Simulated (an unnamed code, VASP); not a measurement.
**P: VASP beside the unnamed code**

```xyz
4
Lattice="1.8792 -4.4272 0.0000 1.8792 4.4272 0.0000 0.0000 0.0000 4.1669" Properties=species:S:1:pos:R:3 pbc="T T T"
P     1.8792    3.4853    3.8673
P     1.8792   -0.9419    2.3830
P     1.8792   -3.4853    0.2996
P     1.8792    0.9419    1.7838
```

Change from the starting cell: strain +0.1312 x Voigt [1, -1, 0, 0, 0, 0], atoms carried along.

Alike in both runs: task single point; functional PBE; dispersion D3(BJ); k mesh 16 × 16 × 12; occupations gaussian, width 0.15 eV; no spin polarisation.

|  | VASP | unnamed code |
| --- | --- | --- |
| version | VASP 6.6.1 | unnamed code |
| potentials or method | VASP PAW PBE potentials, release 64 (P) | scalar-relativistic, plane waves, PAW |
| plane-wave cutoff (eV) | 520 | 420 |
| valence electrons in the cell | 20 | 20 |

```tsv
	VASP	unnamed code	unnamed code less VASP
gap on the k mesh at the Fermi level (eV)	none	none	-
pressure (GPa)	6.8	7.2	+0.45
traceless stress, the component that is largest in VASP (GPa)	30.77	31.09	+0.316
rms of the force components (eV/Å)	2.381	2.443	+0.0615
```

Atom by atom the forces differ by 0.065 eV/Å (rms over components). A gap of «none» marks a metal or a gap that the smearing closes.

How long it took:

|  | VASP | unnamed code |
| --- | --- | --- |
| wall time | not given | 12 s |
| run on | 1 core | 1 thread |
| processor | AMD EPYC 9R45 (Zen 5) | Intel Xeon 6975P-C (Granite Rapids) |
| launch command | `mpirun -np 1 vasp_std > vasp.out` | `dft run input.yaml --threads 1 --pin off --max-ram 2560MiB --backend cpu --events-out ev --progress --plain --runs-dir out` |

Each time is that of a single run on a host shared with other jobs, which can slow it. A run may also have computed things that aren't shown. The unnamed code was a development build.
